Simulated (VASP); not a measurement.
# AcO (P4_2/mmc) in VASP: single point with PBEsol

Aim: the single point of AcO with PBEsol.

Program: VASP 6.6.1. These are calculated values, not measurements. Logs are shortened: lines on timing, memory, paths and dates and some standing lists are left out, and cuts for length are marked.

## Step 1: The cell of the first run

Symmetry: P4_2/mmc, No. 131, tetragonal system. Conventional cell: a = 3.971 Å, b = 3.971 Å, c = 6.105 Å, α = 90.00°, β = 90.00°, γ = 90.00°. Within 3.3 Å of Ac (site symmetry mmm) lie 4 O at 2.50 Å. Within 3.3 Å of O (site symmetry -4m2) lie 4 Ac at 2.50 Å and 2 O at 3.05 Å.

## Step 2: Single point, PBEsol

POSCAR

```
AcO
1.0
    3.9706630806      0.0000000000      0.0000000000
    0.0000000000      3.9706630806      0.0000000000
    0.0000000000      0.0000000000      6.1049946624
Ac O
2 2
Direct
    0.0000000000      0.5000000000      0.0000000000
    0.5000000000      0.0000000000      0.5000000000
    0.0000000000      0.0000000000      0.2500000000
    0.0000000000      0.0000000000      0.7500000000
```

INCAR.step1

```
SYSTEM = AcO
PREC = Accurate
ENCUT = 520
EDIFF = 1E-6
ISMEAR = 0
SIGMA = 0.05
LREAL = .FALSE.
LASPH = .TRUE.
NELM = 100
ALGO = Normal
ISIF = 2
LWAVE = .FALSE.
LCHARG = .TRUE.
LMAXMIX = 6
GGA = PS
NBANDS = 25
```

KPOINTS.step1

```
regular mesh
0
G
  8 8 6
  0 0 0
```

INCAR.step2

```
SYSTEM = AcO
PREC = Accurate
ENCUT = 520
EDIFF = 1E-6
ISMEAR = -5
SIGMA = 0.05
LREAL = .FALSE.
LASPH = .TRUE.
NELM = 100
ALGO = Normal
ISIF = 2
LWAVE = .FALSE.
LCHARG = .FALSE.
LMAXMIX = 6
GGA = PS
LORBIT = 11
NEDOS = 2001
ICHARG = 11
```

KPOINTS.step2

```
regular mesh
0
G
  12 12 9
  0 0 0
```

Potentials or basis: VASP PAW PBE potentials, release 64 (Ac, O).

Run with:

```
$ cat potpaw_PBE.64/Ac/POTCAR potpaw_PBE.64/O/POTCAR > POTCAR
$ cp INCAR.step1 INCAR
$ cp KPOINTS.step1 KPOINTS
$ mpirun -np 1 vasp_std > vasp.out
$ cp INCAR.step2 INCAR
$ cp KPOINTS.step2 KPOINTS
$ mpirun -np 1 vasp_std > vasp.out
```

OUTCAR:

```text
SYSTEM = AcO
   PREC = Accurate
   ENCUT = 520
   EDIFF = 1E-6
   ISMEAR = -5
   LREAL = .FALSE.
   LASPH = .TRUE.
   NELM = 100
   ISIF = 2
   GGA = PS
   LORBIT = 11
   ICHARG = 11

 ion  position               nearest neighbor table
   1  0.000  0.500  0.000-   3 2.50   4 2.50   3 2.50   4 2.50
   2  0.500  0.000  0.500-   3 2.50   4 2.50   3 2.50   4 2.50
   3  0.000  0.000  0.250-   1 2.50   2 2.50   1 2.50   2 2.50
   4  0.000  0.000  0.750-   1 2.50   2 2.50   1 2.50   2 2.50

  LATTYP: Found a simple tetragonal cell.
 ALAT       =     3.9706630806
 C/A-ratio  =     1.5375252290

  Lattice vectors:

 A1 = (   3.9706630806,   0.0000000000,   0.0000000000)
 A2 = (   0.0000000000,   3.9706630806,   0.0000000000)
 A3 = (   0.0000000000,   0.0000000000,   6.1049946624)

Analysis of symmetry for initial positions (statically):
=====================================================================
 Subroutine PRICEL returns:
 Original cell was already a primitive cell.

 Routine SETGRP: Setting up the symmetry group for a
 simple tetragonal supercell.

 Subroutine GETGRP returns: Found 16 space group operations
 (whereof  8 operations were pure point group operations)
 out of a pool of 16 trial point group operations.

The static configuration has the point symmetry D_2h.
 The point group associated with its full space group is D_4h.

Analysis of symmetry for dynamics (positions and initial velocities):
=====================================================================
 Subroutine PRICEL returns:
 Original cell was already a primitive cell.

 Routine SETGRP: Setting up the symmetry group for a
 simple tetragonal supercell.

 Subroutine GETGRP returns: Found 16 space group operations
 (whereof  8 operations were pure point group operations)
 out of a pool of 16 trial point group operations.

The dynamic configuration has the point symmetry D_2h.
 The point group associated with its full space group is D_4h.

 Subroutine INISYM returns: Found 16 space group operations
 (whereof  8 operations are pure point group operations),
 and found     1 'primitive' translations

----------------------------------------------------------------------------------------

[... 98 lines left out ...]
   EDIFF  = 0.1E-05   stopping-criterion for ELM
   LREAL  =      F    real-space projection
   EDIFFG = 0.1E-04   stopping-criterion for IOM
   NSW    =      0    number of steps for IOM
   IBRION =     -1    ionic relax: 0-MD 1-quasi-New 2-CG
   NFREE  =      0    steps in history (QN), initial steepest desc. (CG)
   ISIF   =      2    stress and relaxation
   ISYM   =      2    0-nonsym 1-usesym 2-fastsym
   POTIM  = 0.5000    time-step for ionic-motion
   TEBEG  =    0.0;   TEEND  =   0.0 temperature during run
   PSTRESS=    0.0 pullay stress
   NELECT =      34.0000    total number of electrons
   NUPDOWN=      -1.0000    fix difference up-down
   EMIN   =  10.00;   EMAX   =-10.00  energy-range for DOS
   EFERMI =   0.00;   METHOD = LEGACY
   ISMEAR =    -5;   SIGMA  =   0.05  broadening in eV -4-tet -1-fermi 0-gaus
   EFERMI_NEDOS =   21; number of points for ismear=-14 and -15
   IALGO  =     38    algorithm
   IMIX   =      4    mixing-type and parameters
     AMIX     =   0.40;   BMIX     =  1.00
     AMIX_MAG =   1.60;   BMIX_MAG =  1.00
  volume/ion in A,a.u.               =      24.06       162.39
  Fermi-wavevector in a.u.,A,eV,Ry     =   1.157259  2.186903 18.221590  1.339249
  Thomas-Fermi vector in A             =   2.293872
   LORBIT       =     11    0 simple, 1 ext, 2 COOP (PROOUT), +10 PAW based schemes
   GGA     = PS    functional components
   LHFCALC =     F    Hartree Fock is set to
   AEXX    =    0.0000 exact exchange contribution
   IVDW    =     0    specifies the selected vdW correction
   LEPSILON=     F    determine dielectric tensor
   LRPA    =     F    only Hartree local field effects (RPA)
 non-spin polarized calculation
 Fermi weights with tetrahedron method with Bloechl corrections
  energy-cutoff  :      520.00
  volume of cell :       96.25
 maximum number of plane-waves:      2631
 NGX is ok and might be reduce to    30

 number of electron      33.9999997 magnetization

 Free energy of the ion-electron system (eV)
  ---------------------------------------------------
  ext. energy  EPLUGINS =         0.00000000
  ---------------------------------------------------
  free energy    TOTEN  =       -30.42482217 eV

  energy without entropy =      -30.42482217  energy(sigma->0) =      -30.42482217

 E-fermi :   6.2047     XC(G=0):  -9.9676

 val. band max:        6.2426515603   @ k =   0.2500   0.2500   0.3333
 cond. band min:       6.2140678427   @ k =   0.5000   0.3333   0.3333
 fundamental gap:     -0.0285837176
 Fermi energy:         6.2046668702

 k-point     1 :       0.0000    0.0000    0.0000
  band No.  band energies     occupation
      1     -28.5389      2.00000
      2     -28.4261      2.00000
      3     -12.9388      2.00000
      4     -12.0419      2.00000
      5      -8.3583      2.00000
      6      -8.3583      2.00000
[... 565 lines left out ...]
     20       8.3498      0.00000
     21       9.9566      0.00000

 [... further k-points ...]
[... 5 lines left out ...]
  --------------------------------------------------------------------------------------
  -------------------------------------------------------------------------------------
  Total        0.0097657      0.0097657      0.0026177      0.0000000      0.0000000      0.0000000
  in kB        0.1625555      0.1625555      0.0435725      0.0000000      0.0000000      0.0000000
  external PRESSURE =       0.1228945 kB  Pullay stress =       0.0000000 kB

 VOLUME and BASIS-vectors are now :
 -----------------------------------------------------------------------------
  energy-cutoff  :      520.00
  volume of cell :       96.25
      direct lattice vectors                 reciprocal lattice vectors
     3.970663081  0.000000000  0.000000000     0.251847105  0.000000000  0.000000000
     0.000000000  3.970663081  0.000000000     0.000000000  0.251847105  0.000000000
     0.000000000  0.000000000  6.104994662     0.000000000  0.000000000  0.163800307

 POSITION                                       TOTAL-FORCE (eV/Angst)
 -----------------------------------------------------------------------------------
      0.00000      1.98533      0.00000         0.000000      0.000000     -0.000000
      1.98533      0.00000      3.05250         0.000000      0.000000     -0.000000
      0.00000      0.00000      1.52625         0.000000      0.000000     -0.000000
      0.00000      0.00000      4.57875         0.000000      0.000000      0.000000
 -----------------------------------------------------------------------------------
    total drift:                                0.000000     -0.000000      0.000000

  FREE ENERGIE OF THE ION-ELECTRON SYSTEM (eV)
  ---------------------------------------------------
  free  energy   TOTEN  =       -30.4248221652 eV

  energy  without entropy=      -30.4248221652  energy(sigma->0) =      -30.42482217

 total charge

# of ion       s       p       d       f       tot
--------------------------------------------------
    1        2.081   5.598   0.579   0.163   8.421
    2        2.081   5.598   0.579   0.163   8.421
    3        1.566   3.417   0.000   0.000   4.983
    4        1.566   3.417   0.000   0.000   4.983
--------------------------------------------------
tot          7.293  18.031   1.158   0.325  26.806
```

OSZICAR.step1:

```text
N       E                     dE             d eps       ncg     rms          rms(c)
DAV:   1     0.421489224602E+03    0.42149E+03   -0.13829E+04  3000   0.127E+03
DAV:   2     0.373841346504E+02   -0.38411E+03   -0.37468E+03  3576   0.368E+02
DAV:   3    -0.305801372577E+02   -0.67964E+02   -0.65822E+02  5180   0.150E+02
DAV:   4    -0.350367432997E+02   -0.44566E+01   -0.44352E+01  4991   0.375E+01
DAV:   5    -0.352221527061E+02   -0.18541E+00   -0.18533E+00  5144   0.698E+00    0.253E+01
DAV:   6    -0.305532393849E+02    0.46689E+01   -0.27577E+01  3951   0.268E+01    0.212E+01
DAV:   7    -0.305018112146E+02    0.51428E-01   -0.33033E+00  4583   0.117E+01    0.116E+01
DAV:   8    -0.304396253705E+02    0.62186E-01   -0.57907E-01  4223   0.452E+00    0.145E+00
DAV:   9    -0.304167531311E+02    0.22872E-01   -0.13023E-01  4412   0.212E+00    0.231E-01
DAV:  10    -0.304182385864E+02   -0.14855E-02   -0.14207E-02  4638   0.698E-01    0.111E-01
DAV:  11    -0.304181498243E+02    0.88762E-04   -0.21408E-03  4986   0.242E-01    0.567E-02
DAV:  12    -0.304181221674E+02    0.27657E-04   -0.19468E-04  4560   0.953E-02    0.262E-02
DAV:  13    -0.304181175772E+02    0.45902E-05   -0.11192E-04  5446   0.576E-02    0.826E-03
DAV:  14    -0.304181158988E+02    0.16785E-05   -0.10722E-05  4470   0.204E-02    0.457E-03
DAV:  15    -0.304181155589E+02    0.33984E-06   -0.65309E-07  2684   0.646E-03
   1 F= -.30418116E+02 E0= -.30416243E+02  d E =-.374552E-02
```

Wall time 6.5 min (1 thread of AMD EPYC 7R43 (Zen 3), shared host); peak memory 0.38 GiB.

Results:

* Valence electrons inside the program's atomic spheres: Ac 8.42; O 4.98

Caveat: the PAW data sets were made with another functional, which shifts forces and pressure a little; spin-orbit coupling is left out, which moves the levels of the heavy elements.
